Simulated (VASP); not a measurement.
Al, 1 atom in the cell. The structure is tetragonal, space group I4/mmm (No. 139). Conventional cell: a = 2.862 Å, b = 2.862 Å, c = 4.088 Å, α = 90.00°, β = 90.00°, γ = 90.00°. Within 3.8 Å of Al (site symmetry 4/mmm) lie 12 Al at 2.86 to 2.88 Å.  This cell differs from its parent crystal: zz strain of +1 %.

| Item | Value |
| --- | --- |
| Program | VASP 6.6.1 |
| Task | single point |
| Functional | PBEsol |
| Potentials or basis | VASP PAW PBE potentials, release 64 (Al) |
| Cutoff | 500 eV |
| k mesh | 14 × 14 × 14 |
| Occupations | fermi-dirac, width 0.05 eV |
| Spin | no spin polarisation |
| Dipole correction | no |
| Further INCAR settings | ALGO = Normal; EDIFF = 1e-06; NBANDS = 8 |

Potentials or basis: VASP PAW PBE potentials, release 64 (Al).

The run is started by

```sh
$ cat potpaw_PBE.64/Al/POTCAR > POTCAR
$ mpirun -np 1 vasp_std > vasp.out
```

Hardware: 1 thread of Intel Xeon 8481C, with other jobs on the host.

Question: Estimate the wall time of this run.

Answer: Wall time 17 s on 1 thread of Intel Xeon 8481C, with other jobs on the host, peak memory 0.15 GiB. Counts: scf iterations 9, k points 244.
